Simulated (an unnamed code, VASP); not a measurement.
# Se in VASP and in the unnamed code

```
Se
1.0
     2.23243   -2.22979    0.00000
     2.23243    2.22979    0.00000
     0.00000    0.00000    9.68309
Se
4
Direct
  0.99913 0.00087 0.11415
  0.50087 0.49913 0.61415
  0.00087 0.99913 0.88585
  0.49913 0.50087 0.38585
```

Alike in both runs: functional PBEsol; k mesh 6 × 6 × 2; occupations gaussian, width 0.1 eV; no spin polarisation.

The unnamed code relaxed the structure, and its values are those at the end. VASP's run is a single point on that final structure, the one shown.

|  | VASP | unnamed code |
| --- | --- | --- |
| version | VASP 6.6.1 | unnamed code |
| potentials or method | VASP PAW PBE potentials, release 64 (Se) | scalar-relativistic, plane waves, PAW |
| plane-wave cutoff (eV) | 520 | 420 |
| valence electrons in the cell | 24 | 64 |

```csv
,VASP,unnamed code,unnamed code less VASP
gap on the k mesh at the Fermi level (eV),none,none,-
pressure (GPa),0.0,-0.2,-0.21
rms of the force components (eV/Å),0.040,0.004,-0.0354
```

VASP's potentials were made for PBE, not for PBEsol. A gap of «none» marks a metal or a gap that the smearing closes. VASP's potentials hold 24 valence electrons a cell and the unnamed code's 64, so a difference there can come from the potentials and not from the codes.
